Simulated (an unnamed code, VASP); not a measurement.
## Two plane-wave programs on NaH

```
Na H
1.0
     2.82734    0.00000    0.00000
    -1.41367    2.44855    0.00000
     0.00000    0.00000   10.83520
Na H
4 4
Cartesian
  1.4137 0.8162 9.5041
  0.0000 1.6324 1.3311
  0.0000 1.6324 4.0865
  1.4137 0.8162 6.7487
  0.0000 0.0000 0.0000
  0.0000 0.0000 5.4176
  1.4137 0.8162 2.7088
  0.0000 1.6324 8.1264
```

Alike in both runs: task relaxation of cell and atoms; functional PBE; k mesh 6 × 6 × 2; occupations gaussian, width 0.1 eV; no spin polarisation.

```csv
,VASP,unnamed code
version,VASP 6.6.1,unnamed code
potentials or method,"VASP PAW PBE potentials, release 64 (Na_sv, H)","scalar-relativistic, plane waves, PAW"
plane-wave cutoff (eV),1130,420
valence electrons in the cell,40,40
```

The unnamed code gave:

| Quantity | Value |
| --- | --- |
| gap on the k mesh at the Fermi level, each at its own relaxed structure (eV) | 3.57 |
| relaxed volume (Å³/atom) | 14.18 |
| relaxed length of the cell vector where the two differ most in proportion (Å) | 11.490 |

Question: Estimate VASP's values.

Answer: gap on the k mesh at the Fermi level, each at its own relaxed structure (eV): 3.61; relaxed volume (Å³/atom): 14.06; relaxed length of the cell vector where the two differ most in proportion (Å): 11.429.

The k mesh is coarse, so the values compare programs but aren't converged. Noted on VASP's run: the volume moved by over 15 %.

Run times:

|  | VASP | unnamed code |
| --- | --- | --- |
| wall time | not given | 17 s |
| run on | 1 core | 1 thread |
| processor | Intel Xeon Platinum 8375C (Ice Lake) | Arm Neoverse V1 |
| launch command | `mpirun -np 1 vasp_std > vasp.out` | `dft run input.yaml --threads 1 --pin off --max-ram 2560MiB --backend cpu --events-out ev --progress --plain --runs-dir out` |

Each time is that of a single run on a host shared with other jobs, which can slow it. The unnamed code's time covers its whole relaxation, of 9 steps. The unnamed code was a development build. These times show the scale of the cost.
